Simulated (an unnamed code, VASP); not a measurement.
BaTa3O2 in VASP and in the unnamed code

```xyz
6
Lattice="4.5878 0.0000 0.0000 0.0000 4.5878 0.0000 0.0000 0.0000 5.1794" Properties=species:S:1:pos:R:3 pbc="T T T"
Ba    0.0000    0.0000    0.0000
Ta    2.2939    2.2939    0.0000
Ta    0.0000    2.2939    2.7084
Ta    2.2939    0.0000    2.4710
O     0.0000    2.2939    4.6607
O     2.2939    0.0000    0.5187
```

Change from the starting cell: species swapped into the Hf2CuSb3 type (P-4m2, No. 115).

Alike in both runs: functional PBE; k mesh 6 × 6 × 2; occupations gaussian, width 0.1 eV; no spin polarisation.

The unnamed code relaxed the structure, and its values are those at the end. VASP's run is a single point on that final structure, the one shown.

```csv
,VASP,unnamed code
version,VASP 6.6.1,unnamed code
potentials or method,"VASP PAW PBE potentials, release 64 (Ba_sv, Ta_pv, O)","scalar-relativistic, plane waves, PAW"
plane-wave cutoff (eV),520,420
valence electrons in the cell,55,61
```

```csv
,VASP,unnamed code,unnamed code less VASP
gap on the k mesh at the Fermi level (eV),none,none,-
pressure (GPa),2.4,0.2,-2.20
rms of the force components (eV/Å),0.036,0.008,-0.0280
```

A gap of «none» marks a metal or a gap that the smearing closes. The functional is the same, so the differences come from potentials, cutoffs and numerics. VASP's potentials hold 55 valence electrons a cell and the unnamed code's 61, so a difference there can come from the potentials and not from the codes.

The k mesh is coarse, so the values compare programs but aren't converged. Neither program's run includes spin-orbit coupling.

Cost of the runs:

|  | VASP | unnamed code |
| --- | --- | --- |
| wall time | not given | 8.3 min |
| run on | 1 core | 1 thread |
| processor | Intel Xeon Platinum 8488C (Sapphire Rapids) | Intel Xeon at 2.5 GHz (Skylake/Cascade Lake) |
| launch command | `mpirun -np 1 vasp_std > vasp.out` | `dft run input.yaml --threads 1 --pin off --max-ram 2560MiB --backend cpu --events-out ev --progress --plain --runs-dir out` |

Each run was timed once on a shared host, so it is rough. The unnamed code's time covers its whole relaxation, of 22 steps. The unnamed code was a development build.
